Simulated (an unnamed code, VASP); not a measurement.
# BN: VASP beside the unnamed code

```
CELL_PARAMETERS angstrom
2.48834 0.00000 0.00000
-1.24417 2.15497 0.00000
0.00000 0.00000 6.49548
ATOMIC_POSITIONS crystal
B 0.33333 0.66667 0.25000
B 0.66667 0.33333 0.75000
N 0.33333 0.66667 0.75000
N 0.66667 0.33333 0.25000
```

Alike in both runs: functional LDA; k mesh 13 × 13 × 4; no spin polarisation.

The unnamed code relaxed the structure, and its values are those at the end. VASP's run is a single point on that final structure, the one shown.

```csv
,VASP,unnamed code
version,VASP 6.6.1,unnamed code
potentials or method,"VASP PAW LDA potentials, release 64 (B, N), cutoff 520 eV",plane-wave PAW DFT
occupations,"gaussian, width 0.01 eV",fixed
valence electrons in the cell,16,16
```

VASP gave:

```
pressure (GPa) : 0.6
```

Q: What did the unnamed code give for the same quantities?

A: Pressure (GPa): 0.0.

LDA's correlation is that of Perdew and Zunger in VASP and of Perdew and Wang (1992) in the unnamed code.

How long it took:

|  | VASP | unnamed code |
| --- | --- | --- |
| wall time | not given | 6.8 s |
| run on | 1 core | 2 threads |
| processor | Intel Xeon 6975P-C (Granite Rapids) | AMD EPYC 7R13 (Zen 3) |
| launch command | `mpirun -np 1 vasp_std > vasp.out` | `dft run input.yaml --threads 2 --pin off --max-ram 30146MiB --backend cpu --events-out ev --progress --plain --runs-dir out` |

Each run was timed once on a host shared with other jobs, which can slow it. The unnamed code's time covers its whole relaxation, of 12 steps. The unnamed code was a development build.
